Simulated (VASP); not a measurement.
Eu: electric field gradients with LDA

Eu:

```
Eu
1.0
     3.49298    0.00000    0.00000
     0.00000    3.49298    0.00000
     0.00000    0.00000    3.49298
Eu
1
Direct
  0.00000 0.00000 0.00000
```

This isn't the form of Eu at room conditions, which is bcc.

| Item | Value |
| --- | --- |
| Program | VASP 6.6.1 |
| Task | electric field gradients |
| Functional | LDA |
| Potentials or basis | VASP PAW PBE potentials, release 64 (Eu) |
| Cutoff | 520 eV |
| k mesh | 11 × 11 × 11 |
| Occupations | fermi-dirac, width 0.05 eV |
| Spin | collinear spin, ferromagnetic start |
| Starting moments | [7.0] μB |
| Dipole correction | no |
| Further INCAR settings | ALGO = Normal; EDIFF = 1e-08; NBANDS = 18 |

```
Pressure                                              : -2.7 GPa
Net moment                                            : 7.22 μB per cell
Site moments                                          : Eu +6.72 μB
Largest electric field gradient by atom               : zero within the noise of the run
Valence electrons inside the program's atomic spheres : Eu 14.72
```

Levels at points of the mesh, in eV from the Fermi level:
Spin up:
```tsv
k point	band 10	band 11	band 12	band 13	band 14	band 15
(0.00, 0.00, 0.00)	-0.43	-0.43	-0.34	-0.32	-0.32	5.41
```
Spin down:
```
           k point  band 1  band 2  band 3  band 4  band 5  band 6  band 7  band 8  band 9  band 10
(0.00, 0.00, 0.00)  -38.62  -17.87  -17.87  -17.87   -3.38    0.58    0.58    3.85    3.85     3.85
```

Wall time 50 s on 1 thread of Intel(R) Xeon(R) 6975P-C (Granite Rapids) (shared host), peak memory 0.21 GiB.

Caveat: the PAW data sets were made with another functional, which shifts forces and pressure a little; spin-orbit coupling is left out, which moves the levels of the heavy elements; semilocal functionals describe open f shells poorly, which spoils levels, moments and volumes. The state reached can hang on the start; a lower one may exist.
